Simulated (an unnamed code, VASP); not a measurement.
## W2N: VASP beside the unnamed code

```
W N
1.0
     2.83116    0.00000    0.00000
    -1.41558    2.45186    0.00000
     0.00000    0.00000   17.62470
W N
6 3
Cartesian
  0.0000 0.0000 1.3350
  0.0000 0.0000 16.2897
  0.0000 1.6346 4.6143
  1.4156 0.8173 13.0104
  0.0000 1.6346 7.3564
  1.4156 0.8173 10.2683
  0.0000 0.0000 8.8123
  0.0000 1.6346 2.6483
  1.4156 0.8173 14.9764
```

Alike in both runs: functional PBE; k mesh 15 × 15 × 2; occupations gaussian, width 0.1 eV; no spin polarisation.

The unnamed code relaxed the structure, and its values are those at the end. VASP's run is a single point on that final structure, the one shown.

|  | VASP | unnamed code |
| --- | --- | --- |
| version | VASP 6.6.1 | unnamed code |
| potentials or method | VASP PAW PBE potentials, release 64 (W_sv, N) | scalar-relativistic, plane waves, PAW |
| plane-wave cutoff (eV) | 600 | 420 |
| valence electrons in the cell | 99 | 99 |

```csv
,VASP,unnamed code,unnamed code less VASP
gap on the k mesh at the Fermi level (eV),none,none,-
pressure (GPa),0.9,0.0,-0.86
rms of the force components (eV/Å),0.036,0.001,-0.0350
```

A gap of «none» marks a metal or a gap that the smearing closes.

Neither program's run includes spin-orbit coupling.

Run times:

|  | VASP | unnamed code |
| --- | --- | --- |
| wall time | not given | 13 s |
| run on | 1 core | 8 threads |
| processor | virtual AMD Turin | Intel Xeon 6975P-C (Granite Rapids) |
| launch command | `mpirun -np 1 vasp_std > vasp.out` | `dft run input.yaml --threads 8 --pin off --max-ram 24576MiB --backend cpu --events-out ev --progress --plain --runs-dir out` |

Each time is that of a single run on a shared host, so it is rough. The unnamed code's time covers its whole relaxation, of 6 steps. The unnamed code was a development build.
